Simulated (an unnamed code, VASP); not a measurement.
## Cd3I2: VASP beside the unnamed code

```xyz
5
Lattice="4.8435 0.0000 0.0000 -2.4218 4.1946 0.0000 0.0000 0.0000 7.5358" Properties=species:S:1:pos:R:3 pbc="T T T"
Cd    0.0000    0.0000    0.0000
Cd    0.0000    2.7964    4.8606
Cd    2.4218    1.3982    2.6752
I     0.0000    2.7964    1.8463
I     2.4218    1.3982    5.6895
```

Alike in both runs: task relaxation of cell and atoms; functional PBE; k mesh 6 × 6 × 2; occupations gaussian, width 0.1 eV; no spin polarisation.

|  | VASP | unnamed code |
| --- | --- | --- |
| version | VASP 6.6.1 | unnamed code |
| potentials or method | VASP PAW PBE potentials, release 64 (Cd, I), cutoff 600 eV | scalar-relativistic, plane waves, PAW |
| valence electrons in the cell | 50 | 94 |

The unnamed code gave:

* gap on the k mesh at the Fermi level, each at its own relaxed structure (eV): none
* relaxed volume (Å³/atom): 35.69
* relaxed length of the cell vector where the two differ most in proportion (Å): 10.257

Problem. Which values does VASP return?

Solution. gap on the k mesh at the Fermi level, each at its own relaxed structure (eV): none; relaxed volume (Å³/atom): 42.52; relaxed length of the cell vector where the two differ most in proportion (Å): 5.765.

A gap of «none» marks a metal or a gap that the smearing closes. One of these differences is far larger than is usual between the two programs; its cause wasn't traced. VASP's potentials hold 50 valence electrons a cell and the unnamed code's 94, so a difference there can come from the potentials and not from the codes.

The k mesh is coarse, so the values compare programs but aren't converged. Neither program's run includes spin-orbit coupling. Noted on VASP's run: the volume moved by over 15 %.

Cost of the runs:

|  | VASP | unnamed code |
| --- | --- | --- |
| wall time | not given | 74 s |
| run on | 1 core | 1 thread |
| processor | AMD EPYC 9755 | Intel Xeon 6975P-C (Granite Rapids) |
| launch command | `mpirun -np 1 vasp_std > vasp.out` | `dft run input.yaml --threads 1 --pin off --max-ram 2560MiB --backend cpu --events-out ev --progress --plain --runs-dir out` |

Each run was timed once on a shared host, so it is rough. The unnamed code's time covers its whole relaxation, of 18 steps. The unnamed code was a development build.
